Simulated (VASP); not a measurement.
A run of VASP 6.6.1:

File INCAR:

```
SYSTEM = V
  PREC = Accurate
  ENCUT = 520
  EDIFF = 1E-6
  ISMEAR = -1
  SIGMA = 0.05
  LREAL = .FALSE.
  LASPH = .TRUE.
  NELM = 150
  ALGO = Normal
  ISIF = 2
  LWAVE = .FALSE.
  LCHARG = .FALSE.
  ISPIN = 2
  MAGMOM = 1.5
  LORBIT = 11
  LMAXMIX = 4
  GGA = PE
  NBANDS = 16
```

The input KPOINTS:

```
regular mesh
0
G
  16 16 16
  0 0 0
```

The input POSCAR:

```
V
1.0
    0.0000000000      1.8628751499      1.8628751499
    1.8628751499      0.0000000000      1.8628751499
    1.8628751499      1.8628751499      0.0000000000
V
1
Direct
    0.0000000000      0.0000000000      0.0000000000
```

Potentials or basis: VASP PAW PBE potentials, release 64 (V_sv).

Command:

```bash
$ cat potpaw_PBE.64/V_sv/POTCAR > POTCAR
$ mpirun -np 1 vasp_std > vasp.out
```

Hardware: 1 thread of Intel(R) Xeon(R) 6975P-C (Granite Rapids), with other jobs on the host.

**Question.** Estimate the wall time of this run.

**Answer.** It took 23 s on 1 thread of Intel(R) Xeon(R) 6975P-C (Granite Rapids), on a shared host, peak memory 0.16 GiB. Counts: scf iterations 13, k points 145.
